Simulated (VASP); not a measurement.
# Si16Ge (a cell with a defect) in VASP: single point with PBE+D3(BJ)

Aim: the single point of Si16Ge (a cell with a defect) with PBE+D3(BJ).

Program: VASP 6.6.1. These are calculated values, not measurements. Logs are shortened: lines on timing, memory, paths and dates and some standing lists are left out, and cuts for length are marked.

### Step 1. The cell of the first run

The cell holds a defect, 17 atoms: a = 7.679 Å, b = 7.679 Å, c = 7.679 Å, α = 60.00°, β = 60.00°, γ = 60.00°.

### Step 2. Single point, PBE+D3(BJ)

File INCAR:

```
  PREC = Accurate
  ENCUT = 520
  EDIFF = 1E-6
  ISMEAR = 0
  SIGMA = 0.05
  LREAL = Auto
  LASPH = True
  NELM = 60
  ALGO = Normal
  ISIF = 2
  LWAVE = False
  LCHARG = True
  GGA = PE
  IVDW = 12
  LELF = True
  LVHAR = True
  NBANDS = 53
```

File KPOINTS:

```
regular mesh
0
Gamma
  2 2 2
```

File POSCAR:

```
Si16Ge
1.0
    0.0000000000      5.4300000000      5.4300000000
    5.4300000000      0.0000000000      5.4300000000
    5.4300000000      5.4300000000      0.0000000000
Si Ge
16 1
Direct
    0.0006941662      0.0011049209      0.0007683813
    0.1249254629      0.1253779284      0.1250119732
    0.0006827369      0.0011229785      0.4977237910
    0.1204372480      0.1208225899      0.6295260034
    0.0006971002      0.4980528277      0.0007836123
    0.1204075546      0.6298897560      0.1204824481
   -0.0116440831      0.5039984491      0.5038437327
    0.1203848770      0.6298945989      0.6295379155
    0.4976468543      0.0011158676      0.0007618414
    0.6294401359      0.1208296059      0.1205191653
    0.5037041639     -0.0110523343      0.5037570606
    0.6294500484      0.1208024929      0.6295328424
    0.5037861873      0.5039937639     -0.0115265731
    0.6294538822      0.6298936160      0.1204648522
    0.5039597747      0.5040437038      0.5039621382
    0.6248844096      0.6255991848      0.6250273602
    0.3748755210      0.3757377800      0.3750601955
```

Potentials or basis: VASP PAW PBE potentials, release 64 (Si, Ge_d).

Command:

```console
$ cat potpaw_PBE.64/Si/POTCAR potpaw_PBE.64/Ge_d/POTCAR > POTCAR
$ mpirun -np 1 vasp_std > vasp.out
```

OUTCAR:

```text
PREC = Accurate
   ENCUT = 520
   EDIFF = 1E-6
   ISMEAR = 0
   LREAL = Auto
   LASPH = True
   NELM = 60
   ISIF = 2
   GGA = PE
   IVDW = 12
 IVDW          = 12

 ion  position               nearest neighbor table
   1  0.001  0.001  0.001-   6 2.33   4 2.33  10 2.33   2 2.34
   2  0.125  0.125  0.125-   5 2.34   3 2.34   9 2.34   1 2.34
   3  0.001  0.001  0.498-   8 2.33  12 2.33   4 2.33   2 2.34
   4  0.120  0.121  0.630-   1 2.33   3 2.33   7 2.40  11 2.40  17 2.77
   5  0.001  0.498  0.001-  14 2.33   8 2.33   6 2.33   2 2.34
   6  0.120  0.630  0.120-   1 2.33   5 2.33   7 2.40  13 2.40  17 2.76
   7  0.988  0.504  0.504-  16 2.28   4 2.40   6 2.40   8 2.41  17 2.42
   8  0.120  0.630  0.630-   3 2.33   5 2.33  15 2.41   7 2.41  17 2.76
   9  0.498  0.001  0.001-  14 2.33  12 2.33  10 2.33   2 2.34
  10  0.629  0.121  0.121-   1 2.33   9 2.33  13 2.40  11 2.40  17 2.77
  11  0.504  0.989  0.504-  16 2.28  10 2.40   4 2.40  12 2.40  17 2.43
  12  0.629  0.121  0.630-   9 2.33   3 2.33  15 2.40  11 2.40  17 2.76
  13  0.504  0.504  0.988-  16 2.28  10 2.40   6 2.40  14 2.41  17 2.42
  14  0.629  0.630  0.120-   9 2.33   5 2.33  15 2.40  13 2.41  17 2.76
  15  0.504  0.504  0.504-  16 2.28  12 2.40  14 2.40   8 2.41  17 2.42
  16  0.625  0.626  0.625-  11 2.28  13 2.28   7 2.28  15 2.28
  17  0.375  0.376  0.375-  15 2.42   7 2.42  13 2.42  11 2.43   8 2.76  14 2.76   6 2.76  12 2.76
                             4 2.77  10 2.77

  LATTYP: Found a face centered cubic cell.
 ALAT       =    10.8600000000

  Lattice vectors:

 A1 = (   0.0000000000,   5.4300000000,   5.4300000000)
 A2 = (   5.4300000000,   0.0000000000,   5.4300000000)
 A3 = (   5.4300000000,   5.4300000000,   0.0000000000)

Analysis of symmetry for initial positions (statically):
=====================================================================
 Subroutine PRICEL returns:
 Original cell was already a primitive cell.

 Routine SETGRP: Setting up the symmetry group for a
 face centered cubic supercell.

 Subroutine GETGRP returns: Found  1 space group operations
 (whereof  1 operations were pure point group operations)
 out of a pool of 48 trial point group operations.

The static configuration has the point symmetry C_1 .

Analysis of symmetry for dynamics (positions and initial velocities):
=====================================================================
 Subroutine PRICEL returns:
 Original cell was already a primitive cell.

 Routine SETGRP: Setting up the symmetry group for a
 face centered cubic supercell.

 Subroutine GETGRP returns: Found  1 space group operations
 (whereof  1 operations were pure point group operations)
[... 124 lines left out ...]
   TEBEG  =    0.0;   TEEND  =   0.0 temperature during run
   PSTRESS=    0.0 pullay stress
   NELECT =      78.0000    total number of electrons
   NUPDOWN=      -1.0000    fix difference up-down
   EMIN   =  10.00;   EMAX   =-10.00  energy-range for DOS
   EFERMI =   0.00;   METHOD = LEGACY
   ISMEAR =     0;   SIGMA  =   0.05  broadening in eV -4-tet -1-fermi 0-gaus
   EFERMI_NEDOS =   21; number of points for ismear=-14 and -15
   IALGO  =     38    algorithm
   IMIX   =      4    mixing-type and parameters
     AMIX     =   0.40;   BMIX     =  1.00
     AMIX_MAG =   1.60;   BMIX_MAG =  1.00
  volume/ion in A,a.u.               =      18.84       127.11
  Fermi-wavevector in a.u.,A,eV,Ry     =   1.022421  1.932096 14.222785  1.045345
  Thomas-Fermi vector in A             =   2.156100
   LORBIT       =      0    0 simple, 1 ext, 2 COOP (PROOUT), +10 PAW based schemes
   GGA     = PE    functional components
   LHFCALC =     F    Hartree Fock is set to
   AEXX    =    0.0000 exact exchange contribution
   IVDW    =    12    specifies the selected vdW correction
   LEPSILON=     F    determine dielectric tensor
   LRPA    =     F    only Hartree local field effects (RPA)
 non-spin polarized calculation
 Gauss-broadening in eV      SIGMA  =   0.05
  energy-cutoff  :      520.00
  volume of cell :      320.21
 maximum number of plane-waves:      8646
 NGX is ok and might be reduce to    60

 number of electron      77.9999997 magnetization

 Free energy of the ion-electron system (eV)
  ---------------------------------------------------
  ext. energy  EPLUGINS =         0.00000000
  ---------------------------------------------------
  free energy    TOTEN  =       -86.69683075 eV

  energy without entropy =      -86.68649646  energy(sigma->0) =      -86.69166361

 E-fermi :   6.9404     XC(G=0):  -9.7496

 val. band max:        6.6808639437   @ k =   0.0000   0.0000   0.0000
 cond. band min:       6.9491639497   @ k =   0.0000   0.0000   0.0000
 fundamental gap:      0.2683000060
 Fermi energy:         6.9403839330

 k-point     1 :       0.0000    0.0000    0.0000
  band No.  band energies     occupation
      1     -18.2526      2.00000
      2     -18.2526      2.00000
      3     -18.2526      2.00000
      4     -18.2388      2.00000
      5     -18.2388      2.00000
      6      -6.5220      2.00000
[... 421 lines left out ...]
     50      10.3317      0.00000
     51      10.3319      0.00000
 [bands above 51 left out]

------------------------ aborting loop because EDIFF is reached ----------------------------------------

 Edisp (eV)   -5.66649

 E8    (eV) :    -2.3554

  FORCE on cell =-STRESS in cart. coord.  units (eV):
  Direction    XX          YY          ZZ          XY          YZ          ZX
  --------------------------------------------------------------------------------------
  -------------------------------------------------------------------------------------
  Total       7.40970     7.41805     7.41368    -0.01818    -0.02301     0.00595
  in kB      37.07504    37.11684    37.09495    -0.09098    -0.11514     0.02978
  external pressure =       37.10 kB  Pullay stress =        0.00 kB

 VOLUME and BASIS-vectors are now :
 -----------------------------------------------------------------------------
  energy-cutoff  :      520.00
  volume of cell :      320.21
      direct lattice vectors                 reciprocal lattice vectors
     0.000000000  5.430000000  5.430000000    -0.092081031  0.092081031  0.092081031
     5.430000000  0.000000000  5.430000000     0.092081031 -0.092081031  0.092081031
     5.430000000  5.430000000  0.000000000     0.092081031  0.092081031 -0.092081031

 POSITION                                       TOTAL-FORCE (eV/Angst)
 -----------------------------------------------------------------------------------
      0.01017      0.00794      0.00977        -0.009374     -0.010459     -0.009465
      1.35962      1.35716      1.35915        -0.003717      0.000324     -0.002880
      2.70874      2.70635      0.00981         0.011495      0.010780     -0.010275
      4.07439      4.07230      1.31004        -0.002865      0.000431      0.006113
      2.70868      0.00804      2.70821         0.012614     -0.011980      0.012478
      4.07452      1.30803      4.07411        -0.003542      0.009813     -0.002589
[... 9 lines left out ...]
      6.79090      6.78702      6.79013        -0.011214      0.001621     -0.008709
      4.07683      4.07215      4.07583        -0.007710     -0.001735     -0.005806
 -----------------------------------------------------------------------------------
    total drift:                               -0.006197      0.002927     -0.004453

  FREE ENERGIE OF THE ION-ELECTRON SYSTEM (eV)
  ---------------------------------------------------
  free  energy   TOTEN  =       -92.3633208801 eV

  energy  without entropy=      -92.3529865931  energy(sigma->0) =      -92.35815374
```

stdout:

```text
POSCAR found type information on POSCAR SiGe
 POSCAR found :  2 types and      17 ions
 scaLAPACK will be used
 LDA part: xc-table for (Slater+PW92), standard interpolation
 POSCAR, INCAR and KPOINTS ok, starting setup
 FFT: planning ... GRIDC
 FFT: planning ... GRID_SOFT
 FFT: planning ... GRID
 WAVECAR not read
 entering main loop
```

Wall time 4.8 min (1 thread of Intel Xeon Platinum 8488C (Sapphire Rapids), shared host); peak memory 0.49 GiB.

What came out:

```yaml
Free_energy: -92.3633 eV
Pressure: 3.7 GPa
Largest_force: 0.021 eV/Å
Band_gap_on_the_k_mesh: zero (bands 39 and 40 overlap by 0.31 eV)
Dispersion_energy_per_atom: -0.333 eV
```

Forces on the atoms (eV/Å):
```
Si  -0.009 -0.010 -0.009
Si  -0.004  0.000 -0.003
Si   0.011  0.011 -0.010
Si  -0.003  0.000  0.006
Si   0.013 -0.012  0.012
Si  -0.004  0.010 -0.003
Si   0.012 -0.003  0.007
Si  -0.016  0.001 -0.003
Si  -0.010  0.011  0.011
Si   0.006  0.000 -0.002
Si   0.007  0.001  0.005
Si  -0.003 -0.007 -0.002
Si   0.009 -0.002  0.009
Si  -0.003  0.000 -0.014
Si   0.014  0.000  0.011
Si  -0.011  0.002 -0.009
Ge  -0.008 -0.002 -0.006
```

Caveat: the k points lie up to 0.50 Å⁻¹ apart.

The gap in the log of VASP goes by the Fermi energy; the results here count the filled bands.